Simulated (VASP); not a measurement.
# CsI (R-3m) in VASP: a series of runs

CsI is run at these levels: LDA; tasks: single point.

All numbers are computed with VASP 6.6.1; they aren't measurements. Logs are shortened: lines on timing, memory, paths and dates and some standing lists are left out, and cuts for length are marked.

## 1. The cell of the first run

The structure is trigonal, space group R-3m (No. 166). Conventional cell: a = 6.426 Å, b = 6.426 Å, c = 7.989 Å, α = 90.00°, β = 90.00°, γ = 120.00°. Within 5.2 Å of Cs (site symmetry -3m) lie 8 I at 3.94 to 3.99 Å and 6 Cs at 4.57 Å. Within 5.2 Å of I (site symmetry -3m) lie 8 Cs at 3.94 to 3.99 Å and 6 I at 4.57 Å.

## 2. Single point, LDA (equal xy, yz and zx shear strains of +1 %)

Contents of INCAR:

```
PREC     = Accurate       # precision mode
ENCUT    = 500            # plane-wave cutoff, eV
EDIFF    = 1E-6           # SCF threshold, eV
ISMEAR   = -1             # smearing method
SIGMA    = 0.01           # smearing width, eV
LREAL    = False          # projectors in reciprocal space
LASPH    = True           # aspherical terms in the spheres
NELM     = 120            # most SCF steps
ALGO     = Normal         # electronic algorithm
ISIF     = 2              # what is computed and relaxed
LWAVE    = False          # write WAVECAR
LCHARG   = False          # write CHGCAR
NBANDS   = 15             # bands
GGA_COMPAT= False
```

Contents of KPOINTS:

```
regular mesh
0
Gamma
  7 7 7
```

Contents of POSCAR:

```
CsI
1.0
    4.5667000000      0.0228335000      0.0228335000
    0.0228335000      4.5667000000      0.0228335000
    0.0228335000      0.0228335000      4.5667000000
Cs I
1 1
Direct
    0.0000000000      0.0000000000      0.0000000000
    0.5000000000      0.5000000000      0.5000000000
```

Potentials or basis: VASP PAW LDA potentials, release 64 (Cs_sv, I).

Launch:

```sh
$ cat potpaw_LDA.64/Cs_sv/POTCAR potpaw_LDA.64/I/POTCAR > POTCAR
$ mpirun -np 1 vasp_std > vasp.out
```

OUTCAR:

```text
PREC = Accurate
   ENCUT = 500
   EDIFF = 1E-6
   ISMEAR = -1
   LREAL = False
   LASPH = True
   NELM = 120
   ISIF = 2

 ion  position               nearest neighbor table
   1  0.000  0.000  0.000-
   2  0.500  0.500  0.500-

  LATTYP: Found a trigonal (rhomboedric) cell.
 ALAT       =     4.5668141661
 COS(alpha) =     0.0100244988

  Lattice vectors:

 A1 = (   4.5667000000,   0.0228335000,   0.0228335000)
 A2 = (   0.0228335000,   4.5667000000,   0.0228335000)
 A3 = (   0.0228335000,   0.0228335000,   4.5667000000)

Analysis of symmetry for initial positions (statically):
=====================================================================
 Subroutine PRICEL returns:
 Original cell was already a primitive cell.

 Routine SETGRP: Setting up the symmetry group for a
 trigonal (rhombohedral) supercell.

 Subroutine GETGRP returns: Found 12 space group operations
 (whereof 12 operations were pure point group operations)
 out of a pool of 12 trial point group operations.

The static configuration has the point symmetry D_3d.

Analysis of symmetry for dynamics (positions and initial velocities):
=====================================================================
 Subroutine PRICEL returns:
 Original cell was already a primitive cell.

 Routine SETGRP: Setting up the symmetry group for a
 trigonal (rhombohedral) supercell.

 Subroutine GETGRP returns: Found 12 space group operations
 (whereof 12 operations were pure point group operations)
 out of a pool of 12 trial point group operations.

The dynamic configuration has the point symmetry D_3d.

 Subroutine INISYM returns: Found 12 space group operations
 (whereof 12 operations are pure point group operations),
 and found     1 'primitive' translations

----------------------------------------------------------------------------------------

                                     Primitive cell

  volume of cell :      95.2303

  direct lattice vectors                    reciprocal lattice vectors
     4.566700000  0.022833500  0.022833500     0.218987399 -0.001089490 -0.001089490
     0.022833500  4.566700000  0.022833500    -0.001089490  0.218987399 -0.001089490
     0.022833500  0.022833500  4.566700000    -0.001089490 -0.001089490  0.218987399

  length of vectors
     4.566814166  4.566814166  4.566814166     0.218992819  0.218992819  0.218992819

  position of ions in fractional coordinates (direct lattice)
     0.000000000  0.000000000  0.000000000
     0.500000000  0.500000000  0.500000000

  ion indices of the primitive-cell ions
   primitive index   ion index
                 1           1
                 2           2

----------------------------------------------------------------------------------------

 KPOINTS: regular mesh

Automatic generation of k-mesh.
 Grid dimensions read from file:
 generate k-points for:    7    7    7

 Generating k-lattice:

  Cartesian coordinates                     Fractional coordinates (reciprocal lattice)
     0.031283914 -0.000155641 -0.000155641     0.142857143  0.000000000  0.000000000
    -0.000155641  0.031283914 -0.000155641     0.000000000  0.142857143  0.000000000
    -0.000155641 -0.000155641  0.031283914     0.000000000  0.000000000  0.142857143

  Length of vectors
     0.031284688  0.031284688  0.031284688

  Shift w.r.t. Gamma in fractional coordinates (k-lattice)
     0.000000000  0.000000000  0.000000000

 Subroutine IBZKPT returns following result:
 ===========================================

 Found     44 irreducible k-points:

 Following reciprocal coordinates:
            Coordinates               Weight
  0.000000  0.000000  0.000000      1.000000
  0.142857 -0.000000 -0.000000      6.000000
  0.285714 -0.000000 -0.000000      6.000000
  0.428571 -0.000000  0.000000      6.000000
  0.142857  0.142857  0.000000      6.000000
  0.285714  0.142857  0.000000     12.000000
[... 16 lines left out ...]
  0.285714  0.285714  0.142857      6.000000
  0.428571  0.285714  0.142857     12.000000
 [... further k-points ...]
   k-points           NKPTS =     44   k-points in BZ     NKDIM =     44   number of bands    NBANDS=     15
   number of dos      NEDOS =    301   number of ions     NIONS =      2
   total plane-waves  NPLWV =  46656
   dimension x,y,z NGX =    36 NGY =   36 NGZ =   36
   dimension x,y,z NGXF=    72 NGYF=   72 NGZF=   72
   ions per type =               1   1
   NGX,Y,Z   is equivalent  to a cutoff of  13.11, 13.11, 13.11 a.u.
   NGXF,Y,Z  is equivalent  to a cutoff of  26.21, 26.21, 26.21 a.u.
 SYSTEM =  unknown system
   PREC   = accura    normal or accurate (medium, high low for compatibility)
   ISTART =      0    job   : 0-new  1-cont  2-samecut
   ICHARG =      2    charge: 1-file 2-atom 10-const
   ISPIN  =      1    spin polarized calculation?
   LNONCOLLINEAR =      F non collinear calculations
   LSORBIT =      F    spin-orbit coupling
   LASPH  =      T    aspherical Exc in radial PAW
   ENCUT  =  500.0 eV  36.75 Ry    6.06 a.u.   8.33  8.33  8.33*2*pi/ulx,y,z
   NELM   =    120;   NELMIN=  2; NELMDL= -5     # of ELM steps
   EDIFF  = 0.1E-05   stopping-criterion for ELM
   LREAL  =      F    real-space projection
   EDIFFG = 0.1E-04   stopping-criterion for IOM
   NSW    =      0    number of steps for IOM
   IBRION =     -1    ionic relax: 0-MD 1-quasi-New 2-CG
   NFREE  =      0    steps in history (QN), initial steepest desc. (CG)
   ISIF   =      2    stress and relaxation
   ISYM   =      2    0-nonsym 1-usesym 2-fastsym
   POTIM  = 0.5000    time-step for ionic-motion
   TEBEG  =    0.0;   TEEND  =   0.0 temperature during run
   PSTRESS=    0.0 pullay stress
   NELECT =      16.0000    total number of electrons
   NUPDOWN=      -1.0000    fix difference up-down
   EMIN   =  10.00;   EMAX   =-10.00  energy-range for DOS
   EFERMI =   0.00;   METHOD = LEGACY
   ISMEAR =    -1;   SIGMA  =   0.01  broadening in eV -4-tet -1-fermi 0-gaus
   EFERMI_NEDOS =   21; number of points for ismear=-14 and -15
   IALGO  =     38    algorithm
   IMIX   =      4    mixing-type and parameters
     AMIX     =   0.40;   BMIX     =  1.00
     AMIX_MAG =   1.60;   BMIX_MAG =  1.00
  volume/ion in A,a.u.               =      47.62       321.32
  Fermi-wavevector in a.u.,A,eV,Ry     =   0.903351  1.707086 11.102938  0.816043
  Thomas-Fermi vector in A             =   2.026666
   LORBIT       =      0    0 simple, 1 ext, 2 COOP (PROOUT), +10 PAW based schemes
   GGA     = CA    functional components
   LHFCALC =     F    Hartree Fock is set to
   AEXX    =    0.0000 exact exchange contribution
   IVDW    =     0    specifies the selected vdW correction
   LEPSILON=     F    determine dielectric tensor
   LRPA    =     F    only Hartree local field effects (RPA)
 non-spin polarized calculation
  energy-cutoff  :      500.00
  volume of cell :       95.23
 maximum number of plane-waves:      2445
 NGX is ok and might be reduce to    36
   NGX = 17   NGY = 17   NGZ = 17

 number of electron      16.0000003 magnetization

 Free energy of the ion-electron system (eV)
  ---------------------------------------------------
  ext. energy  EPLUGINS =         0.00000000
  ---------------------------------------------------
  free energy    TOTEN  =        -6.14204956 eV

  energy without entropy =       -6.14204956  energy(sigma->0) =       -6.14204956

 E-fermi :   0.9030     XC(G=0):  -8.0818

 val. band max:        0.6298472461   @ k =   0.4286   0.4286   0.0000
 cond. band min:       4.1928428226   @ k =   0.0000   0.0000   0.0000
 fundamental gap:      3.5629955765
 Fermi energy:         0.9030297588

 k-point     1 :       0.0000    0.0000    0.0000
  band No.  band energies     occupation
      1     -19.6785      2.00000
      2     -10.0656      2.00000
      3      -6.3790      2.00000
      4      -6.3790      2.00000
      5      -6.3700      2.00000
      6       0.5643      2.00000
      7       0.5643      2.00000
      8       0.5658      2.00000
      9       4.1928      0.00000
     10       4.6193      0.00000
     11       4.6193      0.00000
     12       8.2968      0.00000
     13       8.2968      0.00000
     14       8.3933      0.00000
     15      10.7765      0.00000

 k-point     2 :       0.1429   -0.0000   -0.0000
  band No.  band energies     occupation
      1     -19.6736      2.00000
      2     -10.0670      2.00000
      3      -6.4103      2.00000
      4      -6.3662      2.00000
      5      -6.3606      2.00000
      6       0.1746      2.00000
      7       0.5311      2.00000
      8       0.5385      2.00000
      9       4.6563      0.00000
     10       4.7418      0.00000
     11       5.0814      0.00000
     12       8.2362      0.00000
     13       8.2613      0.00000
     14       8.4289      0.00000
     15       9.7596      0.00000

 k-point     3 :       0.2857   -0.0000   -0.0000
  band No.  band energies     occupation
      1     -19.6627      2.00000
      2     -10.0720      2.00000
      3      -6.4777      2.00000
      4      -6.3369      2.00000
      5      -6.3328      2.00000
      6      -0.4905      2.00000
      7       0.4547      2.00000
      8       0.4763      2.00000
      9       5.0895      0.00000
     10       5.6280      0.00000
     11       6.1791      0.00000
     12       8.2007      0.00000
     13       8.2252      0.00000
     14       8.4382      0.00000
     15       8.6692      0.00000
[... 343 lines left out ...]
 k-point    23 :       0.2857    0.2857    0.1429
  band No.  band energies     occupation
      1     -19.6437      2.00000
      2      -9.9855      2.00000
      3      -6.5988      2.00000
      4      -6.4934      2.00000
      5      -6.3778      2.00000
      6      -0.3165      2.00000
      7      -0.0521      2.00000
      8       0.2782      2.00000
      9       5.7274      0.00000
     10       6.2112      0.00000
     11       6.7624      0.00000
     12       7.1012      0.00000
     13       7.4054      0.00000
     14       8.0922      0.00000
     15      10.0433      0.00000

 k-point    24 :       0.4286    0.2857    0.1429
  band No.  band energies     occupation
      1     -19.6355      2.00000
      2      -9.9504      2.00000
      3      -6.6592      2.00000
      4      -6.5685      2.00000
      5      -6.3650      2.00000
      6      -0.4875      2.00000
      7      -0.1117      2.00000
      8       0.3412      2.00000
      9       5.5280      0.00000
     10       6.1093      0.00000
     11       6.7031      0.00000
     12       7.2964      0.00000
     13       8.1212      0.00000
     14       8.6334      0.00000
     15       9.8183      0.00000

 [... further k-points ...]

------------------------ aborting loop because EDIFF is reached ----------------------------------------

  FORCE on cell =-STRESS in cart. coord.  units (eV):
  Direction    XX          YY          ZZ          XY          YZ          ZX
  --------------------------------------------------------------------------------------
  -------------------------------------------------------------------------------------
  Total       -0.8088913     -0.8088913     -0.8088913     -0.0265886     -0.0265886     -0.0265886
  in kB      -13.6089859    -13.6089859    -13.6089859     -0.4473330     -0.4473330     -0.4473330
  external PRESSURE =     -13.6089859 kB  Pullay stress =       0.0000000 kB

 VOLUME and BASIS-vectors are now :
 -----------------------------------------------------------------------------
  energy-cutoff  :      500.00
  volume of cell :       95.23
      direct lattice vectors                 reciprocal lattice vectors
     4.566700000  0.022833500  0.022833500     0.218987399 -0.001089490 -0.001089490
     0.022833500  4.566700000  0.022833500    -0.001089490  0.218987399 -0.001089490
     0.022833500  0.022833500  4.566700000    -0.001089490 -0.001089490  0.218987399

 POSITION                                       TOTAL-FORCE (eV/Angst)
 -----------------------------------------------------------------------------------
      0.00000      0.00000      0.00000         0.000000      0.000000      0.000000
      2.30618      2.30618      2.30618        -0.000000     -0.000000      0.000000
 -----------------------------------------------------------------------------------
    total drift:                                0.000000      0.000000      0.000000

  FREE ENERGIE OF THE ION-ELECTRON SYSTEM (eV)
  ---------------------------------------------------
  free  energy   TOTEN  =        -6.1420495553 eV

  energy  without entropy=       -6.1420495553  energy(sigma->0) =       -6.14204956
```

It took 56 s on 1 thread of Intel Xeon 8259CL, shared host; peak memory 0.21 GiB.

Results:

```yaml
Free_energy: -6.1420 eV
Pressure: -1.4 GPa
Band_gap_on_the_k_mesh: 3.56 eV (least direct gap 3.63 eV)
```

Levels at points of the mesh, in eV from the valence-band top:
```
           k point  band 4  band 5  band 6  band 7  band 8  band 9  band 10  band 11  band 12  band 13
(0.00, 0.00, 0.00)   -7.01   -7.00   -0.07   -0.07   -0.06    3.56     3.99     3.99     7.67     7.67
```

Caveat: the cell differs from its parent crystal (equal xy, yz and zx shear strains of +1 %); spin-orbit coupling is left out, which moves the levels of the heavy elements; an odd mesh through Γ misses points on the zone boundary, where band edges can lie.

## 3. Single point, LDA (equal xy, yz and zx shear strains of +2 %)

Contents of INCAR:

```
SYSTEM = CsI
PREC     = Accurate       ! precision mode
ENCUT    = 500            ! plane-wave cutoff, eV
EDIFF    = 1E-6           ! SCF threshold, eV
ISMEAR   = -1             ! smearing method
SIGMA    = 0.01           ! smearing width, eV
LREAL    = .FALSE.        ! projectors in reciprocal space
LASPH    = .TRUE.         ! aspherical terms in the spheres
NELM     = 120            ! most SCF steps
ALGO     = Normal         ! electronic algorithm
ISIF     = 2              ! what is computed and relaxed
LWAVE    = .FALSE.        ! write WAVECAR
LCHARG   = .TRUE.         ! write CHGCAR
LELF     = .TRUE.         ! ELF
LVHAR    = .TRUE.       
NBANDS   = 15             ! bands
GGA_COMPAT= .FALSE.
```

Contents of KPOINTS:

```
regular mesh
0
G
  7 7 7
  0 0 0
```

Contents of POSCAR:

```
CsI
1.0
    4.5667000000      0.0456670000      0.0456670000
    0.0456670000      4.5667000000      0.0456670000
    0.0456670000      0.0456670000      4.5667000000
Cs I
1 1
Direct
    0.0000000000      0.0000000000      0.0000000000
    0.5000000000      0.5000000000      0.5000000000
```

Potentials or basis: VASP PAW LDA potentials, release 64 (Cs_sv, I).

Launch:

```sh
$ cat potpaw_LDA.64/Cs_sv/POTCAR potpaw_LDA.64/I/POTCAR > POTCAR
$ mpirun -np 1 vasp_std > vasp.out
```

Wall time 51 s (1 thread of Intel Xeon 8259CL, shared host); peak memory 0.21 GiB.

It converged, with:

* Free energy: -6.1411 eV
* Pressure: -1.3 GPa
* Band gap on the k mesh: 3.56 eV (least direct gap 3.62 eV)

Stress tensor (GPa, compression positive):
```
-1.34 -0.08 -0.08
-0.08 -1.34 -0.08
-0.08 -0.08 -1.34
```

Levels at points of the mesh, in eV from the valence-band top:
```csv
k point,band 4,band 5,band 6,band 7,band 8,band 9,band 10,band 11,band 12,band 13
"(0.00, 0.00, 0.00)",-7.01,-6.99,-0.07,-0.07,-0.06,3.56,3.99,3.99,7.63,7.63
```

Caveat: the cell differs from its parent crystal (equal xy, yz and zx shear strains of +2 %); spin-orbit coupling is left out, which moves the levels of the heavy elements; an odd mesh through Γ misses points on the zone boundary, where band edges can lie.
